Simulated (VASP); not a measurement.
Ca: single point with PBEsol

The system is Ca.

```
Ca
1.0
     4.24097    0.00000    0.00000
     0.00000    4.24097    0.00000
     0.00000    0.00000    4.35776
Ca
2
Cartesian
  0.0000 0.0000 2.1789
  2.1205 2.1205 0.0000
```

This cell differs from its parent crystal: biaxial strain in the a-b plane: -2.0 %.

```yaml
Program: VASP 6.6.1
Task: single point
Functional: PBEsol
Potentials_or_basis: VASP PAW PBE potentials, release 64 (Ca_sv)
Cutoff: 520 eV
k_mesh: 10 × 10 × 10
Occupations: gaussian, width 0.1 eV
Spin: no spin polarisation
Dipole_correction: no
Further_INCAR_settings: ALGO = Fast; EDIFF = 1e-06; NBANDS = 17
```

| Property | Result |
| --- | --- |
| Pressure | 0.5 GPa |
| Band gap on the k mesh | zero (bands 10 and 11 overlap by 0.35 eV) |

Stress tensor (GPa, compression positive):
```
0.49 0.00 0.00
0.00 0.49 0.00
0.00 0.00 0.61
```

Levels at points of the mesh, in eV from the Fermi level:
```csv
k point,band 6,band 7,band 8,band 9,band 10,band 11,band 12,band 13,band 14,band 15
"(0.00, 0.00, 0.00)",-22.69,-22.69,-22.68,-4.22,-0.08,-0.02,2.34,2.34,2.47,3.45
"(0.50, 0.00, 0.00)",-22.75,-22.75,-22.75,-2.03,-2.03,1.44,1.44,2.13,2.13,2.29
"(0.50, 0.50, 0.00)",-22.75,-22.69,-22.69,-0.93,-0.93,0.11,0.11,1.23,1.23,3.55
"(0.00, 0.00, 0.50)",-22.75,-22.75,-22.75,-2.13,-2.13,1.40,1.40,2.31,2.31,2.31
"(0.50, 0.00, 0.50)",-22.75,-22.69,-22.69,-0.99,-0.99,0.01,0.01,1.39,1.39,3.37
"(0.50, 0.50, 0.50)",-22.78,-22.77,-22.77,0.31,0.31,0.35,0.35,0.35,0.35,3.81
```

It took 59 s on 1 thread of Intel(R) Xeon(R) 6975P-C (Granite Rapids) (shared host), peak memory 0.27 GiB.

Caveat: the cell differs from its parent crystal (biaxial strain in the a-b plane: -2.0 %); the PAW data sets were made with another functional, which shifts forces and pressure a little.
